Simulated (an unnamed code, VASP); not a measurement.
One calculation of TaH3Br2, two programs

The input INCAR:

```
SYSTEM = TaH3Br2
PREC = Accurate
ENCUT = 600
EDIFF = 1E-6
ISMEAR = 0
SIGMA = 0.1
LREAL = .False.
LASPH = .True.
NELM = 80
ALGO = Normal
ISIF = 3
LWAVE = .False.
LCHARG = .False.
GGA = PE
IBRION = 2
NSW = 90
EDIFFG = -0.04
```

The input KPOINTS:

```
regular mesh
0
Gamma
  6 6 6
  0 0 0
```

The input POSCAR:

```
TaH3Br2
1.0
    2.7947698500      1.6135611300      4.4217278500
   -2.7947698500      1.6135611300      4.4217278500
    0.0000000000     -3.2271222500      4.4217278500
Ta H Br
1 3 2
Direct
    0.0000000000      0.0000000000      0.0000000000
    0.0000000000      0.5000000000      0.0000000000
    0.5000000000      0.0000000000      0.0000000000
    0.0000000000      0.0000000000      0.5000000000
    0.6256905800      0.6256905800      0.6256905800
    0.3743094200      0.3743094200      0.3743094200
```

Input for the unnamed code:

```yaml
crystal:
  lattice:
    - [2.79476985, 1.61356113, 4.42172785]
    - [-2.79476985, 1.61356113, 4.42172785]
    - [0.0, -3.22712225, 4.42172785]
  atoms:
    - { symbol: Ta, position: [0.0, 0.0, 0.0] }
    - { symbol: H, position: [0.0, 0.5, 0.0] }
    - { symbol: H, position: [0.5, 0.0, 0.0] }
    - { symbol: H, position: [0.0, 0.0, 0.5] }
    - { symbol: Br, position: [0.62569058, 0.62569058, 0.62569058] }
    - { symbol: Br, position: [0.37430942, 0.37430942, 0.37430942] }
basis:
  ecutwfc: 420
kpoints:
  mp_grid: { grid: [6, 6, 6] }
hamiltonian:
  xc: pbe
scf:
  occupations: { method: gaussian, width: 0.1 }
  lower_state_search: "off"
output:
  forces: true
  stress: true
  eigenvalues: true
relax:
  adjacent_minimum: "off"
  f_tol: 0.04
  max_steps: 70
  cell: { stress_tol: 0.4 }
```

Change from the starting cell: species swapped into the Y2Al3Fe type (R-3m, No. 166).

Alike in both runs: task relaxation of cell and atoms; functional PBE; k mesh 6 × 6 × 6; occupations gaussian, width 0.1 eV; no spin polarisation.

|  | VASP | unnamed code |
| --- | --- | --- |
| version | VASP 6.6.1 | unnamed code |
| potentials or method | VASP PAW PBE potentials, release 64 (Ta_pv, H, Br) | scalar-relativistic, plane waves, PAW |
| plane-wave cutoff (eV) | 600 | 420 |
| valence electrons in the cell | 28 | 30 |

|  | VASP | unnamed code | unnamed code less VASP |
| --- | --- | --- | --- |
| gap on the k mesh at the Fermi level, each at its own relaxed structure (eV) | none | none | - |
| relaxed volume (Å³/atom) | 11.99 | 11.95 | -0.048 |
| relaxed length of the cell vector where the two differ most in proportion (Å) | 4.629 | 4.623 | -0.0054 |

A gap of «none» marks a metal or a gap that the smearing closes. VASP's potentials hold 28 valence electrons a cell and the unnamed code's 30, so a difference there can come from the potentials and not from the codes.

Spin-orbit coupling is off throughout. Noted on VASP's run: the volume moved by over 15 %.

Run times:

- unnamed code: 74 s of wall time on 1 thread of an Intel Xeon at 2.5 GHz (Skylake/Cascade Lake), started by `dft run input.yaml --threads 1 --pin off --max-ram 2560MiB --backend cpu --events-out ev --progress --plain --runs-dir out`.

Each time is that of a single run on a shared host, so it is rough. The unnamed code's time covers its whole relaxation, of 7 steps. The unnamed code was a development build. These times show the scale of the cost.
